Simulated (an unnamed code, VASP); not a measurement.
Two plane-wave programs on Ba

```
CELL_PARAMETERS angstrom
6.78619 0.00000 0.00000
-3.39309 5.87701 0.00000
0.00000 0.00000 3.85075
ATOMIC_POSITIONS crystal
Ba 0.33333 0.66667 0.50000
Ba 0.66667 0.33333 0.50000
```

Change from the starting cell: strain -0.030 along x and y, -0.015 along z, atoms carried along.

Alike in both runs: task single point; functional PBEsol; k mesh 9 × 9 × 12; occupations gaussian, width 0.15 eV; no spin polarisation.

```csv
,VASP,unnamed code
version,VASP 6.6.1,unnamed code
potentials or method,"VASP PAW PBE potentials, release 64 (Ba_sv)","scalar-relativistic, plane waves, PAW"
plane-wave cutoff (eV),520,420
valence electrons in the cell,20,20
```

```tsv
	VASP	unnamed code	unnamed code less VASP
gap on the k mesh at the Fermi level (eV)	none	none	-
pressure (GPa)	0.0	-0.1	-0.09
traceless stress, the component that is largest in VASP (GPa)	-0.34	-0.37	-0.026
```

VASP's potentials were made for PBE, not for PBEsol. A gap of «none» marks a metal or a gap that the smearing closes.

Spin-orbit coupling is off throughout.
